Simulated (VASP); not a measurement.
# TmI4 (Fm-3m) in VASP: relaxation of cell and atoms with PBE

Aim: the relaxation of cell and atoms of TmI4 with PBE.

All numbers are computed with VASP 6.6.1; they aren't measurements. Logs are shortened: lines on timing, memory, paths and dates and some standing lists are left out, and cuts for length are marked.

### 1 The cell of the first run

It takes space group Fm-3m (No. 225, cubic). The conventional cell has a = 12.050 Å, b = 12.050 Å, c = 12.050 Å, α = 90.00°, β = 90.00°, γ = 90.00°. Within 4.0 Å of Tm (site symmetry -43m) lie 4 I at 3.00 Å. Within 3.4 Å of I (site symmetry 3m) lie 3 I at 2.56 Å and 1 Tm at 3.00 Å.

The cell was generated, and may not be a known phase.

### 2 Relaxation of cell and atoms, PBE

The input, INCAR:

```
SYSTEM = TmI4
ALGO = Normal ; EDIFF = 1E-7
EDIFFG = -0.08 ; ENCUT = 500
GGA = PE ; GGA_COMPAT = .FALSE.
IBRION = 2 ; ISIF = 3
ISMEAR = 0 ; LASPH = .TRUE.
LCHARG = .FALSE. ; LMAXMIX = 6
LREAL = .FALSE. ; LWAVE = .FALSE.
NELM = 200 ; NELMIN = 4
NSW = 36 ; PREC = Accurate
SIGMA = 0.2
```

The input, KPOINTS:

```
k-points
0
G
  3 3 3
  0 0 0
```

The input, POSCAR:

```
TmI4
1.0
    0.0000000000      6.0248512300      6.0248512300
    6.0248512300      0.0000000000      6.0248512300
    6.0248512300      6.0248512300      0.0000000000
Tm I
2 8
Direct
    0.2500000000      0.2500000000      0.2500000000
    0.7500000000      0.7500000000      0.7500000000
    0.6062552600      0.6062552600      0.6062552600
    0.6062552600      0.6062552600      0.1812342200
    0.6062552600      0.1812342200      0.6062552600
    0.1812342200      0.6062552600      0.6062552600
    0.3937447400      0.3937447400      0.8187657800
    0.3937447400      0.3937447400      0.3937447400
    0.3937447400      0.8187657800      0.3937447400
    0.8187657800      0.3937447400      0.3937447400
```

Potentials or basis: VASP PAW PBE potentials, release 64 (Tm_3, I), 4f in core.

Command:

```console
> cat potpaw_PBE.64/Tm_3/POTCAR potpaw_PBE.64/I/POTCAR > POTCAR
> mpirun -np 1 vasp_std > vasp.out
```

OUTCAR:

```text
SYSTEM = TmI4
   EDIFF = 1E-7
   EDIFFG = -0.08
   ENCUT = 500
   GGA = PE
   IBRION = 2
   ISIF = 3
   ISMEAR = 0
   LASPH = .TRUE.
   LREAL = .FALSE.
   NELM = 200
   NELMIN = 4
   NSW = 36
   PREC = Accurate

 ion  position               nearest neighbor table
   1  0.250  0.250  0.250-   7 3.00   9 3.00  10 3.00   8 3.00
   2  0.750  0.750  0.750-   4 3.00   5 3.00   6 3.00   3 3.00
   3  0.606  0.606  0.606-   7 2.56   9 2.56  10 2.56   2 3.00
   4  0.606  0.606  0.181-   8 2.56   9 2.56  10 2.56   2 3.00
   5  0.606  0.181  0.606-   8 2.56   7 2.56  10 2.56   2 3.00
   6  0.181  0.606  0.606-   8 2.56   7 2.56   9 2.56   2 3.00
   7  0.394  0.394  0.819-   3 2.56   5 2.56   6 2.56   1 3.00
   8  0.394  0.394  0.394-   4 2.56   5 2.56   6 2.56   1 3.00
   9  0.394  0.819  0.394-   3 2.56   4 2.56   6 2.56   1 3.00
  10  0.819  0.394  0.394-   3 2.56   4 2.56   5 2.56   1 3.00

  LATTYP: Found a face centered cubic cell.
 ALAT       =    12.0497024600

  Lattice vectors:

 A1 = (   0.0000000000,   6.0248512300,   6.0248512300)
 A2 = (   6.0248512300,   0.0000000000,   6.0248512300)
 A3 = (   6.0248512300,   6.0248512300,   0.0000000000)

Analysis of symmetry for initial positions (statically):
=====================================================================
 Subroutine PRICEL returns:
 Original cell was already a primitive cell.

 Routine SETGRP: Setting up the symmetry group for a
 face centered cubic supercell.

 Subroutine GETGRP returns: Found 48 space group operations
 (whereof 48 operations were pure point group operations)
 out of a pool of 48 trial point group operations.

The static configuration has the point symmetry O_h .

Analysis of symmetry for dynamics (positions and initial velocities):
=====================================================================
 Subroutine PRICEL returns:
 Original cell was already a primitive cell.

 Routine SETGRP: Setting up the symmetry group for a
 face centered cubic supercell.

 Subroutine GETGRP returns: Found 48 space group operations
 (whereof 48 operations were pure point group operations)
 out of a pool of 48 trial point group operations.

The dynamic configuration has the point symmetry O_h .

 Subroutine INISYM returns: Found 48 space group operations
 (whereof 48 operations are pure point group operations),
 and found     1 'primitive' translations

----------------------------------------------------------------------------------------

                                     Primitive cell

  volume of cell :     437.3901

  direct lattice vectors                    reciprocal lattice vectors
     0.000000000  6.024851230  6.024851230    -0.082989601  0.082989601  0.082989601
     6.024851230  0.000000000  6.024851230     0.082989601 -0.082989601  0.082989601
     6.024851230  6.024851230  0.000000000     0.082989601  0.082989601 -0.082989601

  length of vectors
     8.520426321  8.520426321  8.520426321     0.143742206  0.143742206  0.143742206

  position of ions in fractional coordinates (direct lattice)
     0.250000000  0.250000000  0.250000000
     0.750000000  0.750000000  0.750000000
     0.606255260  0.606255260  0.606255260
     0.606255260  0.606255260  0.181234220
     0.606255260  0.181234220  0.606255260
     0.181234220  0.606255260  0.606255260
     0.393744740  0.393744740  0.818765780
     0.393744740  0.393744740  0.393744740
     0.393744740  0.818765780  0.393744740
     0.818765780  0.393744740  0.393744740

  ion indices of the primitive-cell ions
   primitive index   ion index
                 1           1
                 2           2
                 3           3
                 4           4
                 5           5
                 6           6
                 7           7
                 8           8
                 9           9
                10          10

----------------------------------------------------------------------------------------

 KPOINTS: k-points

Automatic generation of k-mesh.
 Grid dimensions read from file:
 generate k-points for:    3    3    3

 Generating k-lattice:

  Cartesian coordinates                     Fractional coordinates (reciprocal lattice)
    -0.027663200  0.027663200  0.027663200     0.333333333  0.000000000  0.000000000
     0.027663200 -0.027663200  0.027663200     0.000000000  0.333333333  0.000000000
     0.027663200  0.027663200 -0.027663200     0.000000000  0.000000000  0.333333333

  Length of vectors
     0.047914069  0.047914069  0.047914069

  Shift w.r.t. Gamma in fractional coordinates (k-lattice)
     0.000000000  0.000000000  0.000000000

 Subroutine IBZKPT returns following result:
 ===========================================

 Found      4 irreducible k-points:

 Following reciprocal coordinates:
            Coordinates               Weight
  0.000000  0.000000  0.000000      1.000000
  0.333333  0.000000  0.000000      8.000000
  0.333333  0.333333  0.000000      6.000000
 -0.333333  0.333333  0.000000     12.000000
   k-points           NKPTS =      4   k-points in BZ     NKDIM =      4   number of bands    NBANDS=     44
   number of dos      NEDOS =    301   number of ions     NIONS =     10
   total plane-waves  NPLWV = 262144
   dimension x,y,z NGX =    64 NGY =   64 NGZ =   64
   dimension x,y,z NGXF=   128 NGYF=  128 NGZF=  128
   ions per type =               2   8
   NGX,Y,Z   is equivalent  to a cutoff of  12.49, 12.49, 12.49 a.u.
   NGXF,Y,Z  is equivalent  to a cutoff of  24.97, 24.97, 24.97 a.u.
 SYSTEM =  TmI4
   PREC   = accura    normal or accurate (medium, high low for compatibility)
   ISTART =      0    job   : 0-new  1-cont  2-samecut
   ICHARG =      2    charge: 1-file 2-atom 10-const
   ISPIN  =      1    spin polarized calculation?
   LNONCOLLINEAR =      F non collinear calculations
   LSORBIT =      F    spin-orbit coupling
   LASPH  =      T    aspherical Exc in radial PAW
   ENCUT  =  500.0 eV  36.75 Ry    6.06 a.u.  15.53 15.53 15.53*2*pi/ulx,y,z
   NELM   =    200;   NELMIN=  4; NELMDL= -5     # of ELM steps
   EDIFF  = 0.1E-06   stopping-criterion for ELM
   LREAL  =      F    real-space projection
   EDIFFG = -.8E-01   stopping-criterion for IOM
   NSW    =     36    number of steps for IOM
   IBRION =      2    ionic relax: 0-MD 1-quasi-New 2-CG
   NFREE  =      1    steps in history (QN), initial steepest desc. (CG)
   ISIF   =      3    stress and relaxation
   ISYM   =      2    0-nonsym 1-usesym 2-fastsym
   POTIM  = 0.5000    time-step for ionic-motion
   TEBEG  =    0.0;   TEEND  =   0.0 temperature during run
   PSTRESS=    0.0 pullay stress
   NELECT =      74.0000    total number of electrons
   NUPDOWN=      -1.0000    fix difference up-down
   EMIN   =  10.00;   EMAX   =-10.00  energy-range for DOS
   EFERMI =   0.00;   METHOD = LEGACY
   ISMEAR =     0;   SIGMA  =   0.20  broadening in eV -4-tet -1-fermi 0-gaus
   EFERMI_NEDOS =   21; number of points for ismear=-14 and -15
   IALGO  =     38    algorithm
   IMIX   =      4    mixing-type and parameters
     AMIX     =   0.40;   BMIX     =  1.00
     AMIX_MAG =   1.60;   BMIX_MAG =  1.00
  volume/ion in A,a.u.               =      43.74       295.17
  Fermi-wavevector in a.u.,A,eV,Ry     =   0.905446  1.711044 11.154490  0.819832
  Thomas-Fermi vector in A             =   2.029014
   LORBIT       =      0    0 simple, 1 ext, 2 COOP (PROOUT), +10 PAW based schemes
   GGA     = PE    functional components
   LHFCALC =     F    Hartree Fock is set to
   AEXX    =    0.0000 exact exchange contribution
   IVDW    =     0    specifies the selected vdW correction
   LEPSILON=     F    determine dielectric tensor
   LRPA    =     F    only Hartree local field effects (RPA)
 conjugate gradient relaxation of ions
 non-spin polarized calculation
 Gauss-broadening in eV      SIGMA  =   0.20
  energy-cutoff  :      500.00
  volume of cell :      437.39
 maximum number of plane-waves:     11146
 NGX is ok and might be reduce to    64
   NGX = 31   NGY = 31   NGZ = 31

--------------------------------------- Ionic step        1  -------------------------------------------

 number of electron      73.9999995 magnetization

 Free energy of the ion-electron system (eV)
  ---------------------------------------------------
  ext. energy  EPLUGINS =         0.00000000
  ---------------------------------------------------
  free energy    TOTEN  =         2.11232925 eV

  energy without entropy =        2.25613313  energy(sigma->0) =        2.18423119

 E-fermi :   4.3254     XC(G=0):  -7.2592

 val. band max:        4.2255039526   @ k =   0.3333   0.3333   0.0000
 cond. band min:       4.3895586329   @ k =   0.0000   0.0000   0.0000
 fundamental gap:      0.1640546803
 Fermi energy:         4.3253517961

 k-point     1 :       0.0000    0.0000    0.0000
  band No.  band energies     occupation
      1     -22.7448      2.00000
      2     -22.7448      2.00000
      3     -22.7448      2.00000
      4     -22.7446      2.00000
      5     -22.7446      2.00000
      6     -22.7446      2.00000
[... 302 lines left out ...]
  FREE ENERGIE OF THE ION-ELECTRON SYSTEM (eV)
  ---------------------------------------------------
  free  energy   TOTEN  =       -27.9288267186 eV

  energy  without entropy=      -27.6998194213  energy(sigma->0) =      -27.81432307

[... ionic steps 4 to 10 ...]

--------------------------------------- Ionic step       11  -------------------------------------------

 number of electron      73.9999999 magnetization

------------------------ aborting loop because EDIFF is reached ----------------------------------------

  FORCE on cell =-STRESS in cart. coord.  units (eV):
  Direction    XX          YY          ZZ          XY          YZ          ZX
  --------------------------------------------------------------------------------------
  -------------------------------------------------------------------------------------
  Total        1.7485234      1.7485234      1.7485234      0.0000000      0.0000000      0.0000000
  in kB        3.6553224      3.6553224      3.6553224      0.0000000      0.0000000      0.0000000
  external PRESSURE =       3.6553224 kB  Pullay stress =       0.0000000 kB
[... 73 lines left out ...]
  energy  without entropy=      -29.1935097099  energy(sigma->0) =      -29.31971471

--------------------------------------- Ionic step       13  -------------------------------------------

 number of electron      73.9999987 magnetization

 Free energy of the ion-electron system (eV)
  ---------------------------------------------------
  ext. energy  EPLUGINS =         0.00000000
  ---------------------------------------------------
  free energy    TOTEN  =       -29.46864173 eV

  energy without entropy =      -29.22073314  energy(sigma->0) =      -29.34468744

 E-fermi :  -2.1624     XC(G=0):  -5.2747

 val. band max:       -2.1804019393   @ k =   0.0000   0.0000   0.0000
 cond. band min:      -2.0934142312   @ k =  -0.3333   0.3333   0.0000
 fundamental gap:      0.0869877081
 Fermi energy:        -2.1624478444

 k-point     1 :       0.0000    0.0000    0.0000
  band No.  band energies     occupation
      1     -26.7872      2.00000
      2     -26.7872      2.00000
      3     -26.7872      2.00000
      4     -26.7872      2.00000
      5     -26.7872      2.00000
      6     -26.7872      2.00000
[... 214 lines left out ...]
  FREE ENERGIE OF THE ION-ELECTRON SYSTEM (eV)
  ---------------------------------------------------
  free  energy   TOTEN  =       -29.4686417334 eV

  energy  without entropy=      -29.2207331374  energy(sigma->0) =      -29.34468744

 reached required accuracy - stopping structural energy minimisation
```

It took 18 min on 1 thread of AMD EPYC 9R45 (Zen 5), shared host; peak memory 0.62 GiB.

Results:

* Free energy: -29.4686 eV
* Relaxed volume: 78.43 Å³/atom
* Relaxed cell: a = 10.351 Å, b = 10.351 Å, c = 10.351 Å, α = 60.00°, β = 60.00°, γ = 60.00°
* Space group after relaxing (to 0.1 Å): Fm-3m (No. 225)
* Energy gained by relaxing: 3158.1 meV/atom
* Ionic steps: 13
* Pressure after relaxing: 0.0 GPa
* Largest force after relaxing: 0.046 eV/Å
* Band gap on the k mesh: zero (filled and empty bands overlap)

Forces in eV/Å, atoms in the order of the input:
```
Tm   0.000  0.000  0.000
Tm   0.000  0.000  0.000
I    0.026  0.026  0.026
I   -0.026 -0.026  0.026
I   -0.026  0.026 -0.026
I    0.026 -0.026 -0.026
I    0.026  0.026 -0.026
I   -0.026 -0.026 -0.026
I    0.026 -0.026  0.026
I   -0.026  0.026  0.026
```

The path:
| step | energy change (eV) | largest force (eV/Å) | pressure (GPa) | volume (Å³) |
| --- | --- | --- | --- | --- |
| 1 | 0.0000 | 13.5465 | 27.22 | 437.39 |
| 2 | -28.9876 | 1.4155 | -1.95 | 1096.55 |
| 3 | -30.0412 | 1.4695 | -1.35 | 751.94 |
| 4 | -30.1001 | 1.3907 | -1.60 | 786.10 |
| 5 | -30.0791 | 1.4306 | -1.47 | 766.46 |
| 6 | -31.0618 | 0.8245 | -0.22 | 704.84 |
| 7 | -31.1871 | 0.3708 | 0.71 | 675.52 |
| 8 | -31.1881 | 0.4091 | 0.64 | 677.68 |
| 9 | -31.3342 | 0.2716 | 0.51 | 695.36 |
| 10 | -31.5443 | 0.0676 | 0.36 | 750.27 |
| 11 | -31.5582 | 0.1471 | 0.37 | 766.40 |
| 12 | -31.5582 | 0.2259 | -0.30 | 802.87 |
| 13 | -31.5810 | 0.0455 | 0.01 | 784.28 |

Final structure:
```yaml
crystal:
  lattice:
    - [0.00000, 7.31948, 7.31948]
    - [7.31948, 0.00000, 7.31948]
    - [7.31948, 7.31948, 0.00000]
  atoms:
    - { symbol: Tm, position: [0.25000, 0.25000, 0.25000] }
    - { symbol: Tm, position: [0.75000, 0.75000, 0.75000] }
    - { symbol: I, position: [0.63776, 0.63776, 0.63776] }
    - { symbol: I, position: [0.63776, 0.63776, 0.08672] }
    - { symbol: I, position: [0.63776, 0.08672, 0.63776] }
    - { symbol: I, position: [0.08672, 0.63776, 0.63776] }
    - { symbol: I, position: [0.36224, 0.36224, 0.91328] }
    - { symbol: I, position: [0.36224, 0.36224, 0.36224] }
    - { symbol: I, position: [0.36224, 0.91328, 0.36224] }
    - { symbol: I, position: [0.91328, 0.36224, 0.36224] }
```

Caveat: the volume moved by over 15 % at a fixed basis, so the end points are rough; spin-orbit coupling is left out, which moves the levels of the heavy elements; the 4f electrons are frozen in the core, so they carry no moment and show no levels; the run has no spin polarisation; the relaxation stopped at a loose force limit of 0.08 eV/Å, so its end isn't a converged minimum.

The gap in the log of VASP goes by the Fermi energy; the results here count the filled bands.